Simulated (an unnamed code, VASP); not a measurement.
## Two plane-wave programs on Sn2GeN2

```xyz
5
Lattice="3.3562 0.0000 0.0000 -1.6781 2.9065 0.0000 0.0000 0.0000 9.0370" Properties=species:S:1:pos:R:3 pbc="T T T"
Sn    0.0000    1.9377    6.2758
Sn    1.6781    0.9688    2.7613
Ge    0.0000    0.0000    0.0000
N     1.6781    0.9688    7.5333
N     0.0000    1.9377    1.5037
```

Alike in both runs: functional PBE; k mesh 12 × 12 × 4; occupations gaussian, width 0.1 eV; no spin polarisation.

The unnamed code relaxed the structure, and its values are those at the end. VASP's run is a single point on that final structure, the one shown.

|  | VASP | unnamed code |
| --- | --- | --- |
| version | VASP 6.6.1 | unnamed code |
| potentials or method | VASP PAW PBE potentials, release 64 (Sn_d, Ge_d, N) | scalar-relativistic, plane waves, PAW |
| plane-wave cutoff (eV) | 520 | 420 |
| valence electrons in the cell | 52 | 52 |

|  | VASP | unnamed code | unnamed code less VASP |
| --- | --- | --- | --- |
| gap on the k mesh at the Fermi level (eV) | none | none | - |
| pressure (GPa) | 0.0 | 0.0 | -0.03 |
| rms of the force components (eV/Å) | 0.012 | 0.001 | -0.0111 |

A gap of «none» marks a metal or a gap that the smearing closes.

Run times:

- unnamed code: 86 s of wall time on 1 thread of an Intel Xeon Platinum 8259CL (Skylake/Cascade Lake), started by `dft run input.yaml --threads 1 --pin off --max-ram 2560MiB --backend cpu --events-out ev --progress --plain --runs-dir out`.

Each run was timed once on a shared host, so it is rough. The unnamed code's time covers its whole relaxation, of 6 steps. The unnamed code was a development build. These times show the scale of the cost.
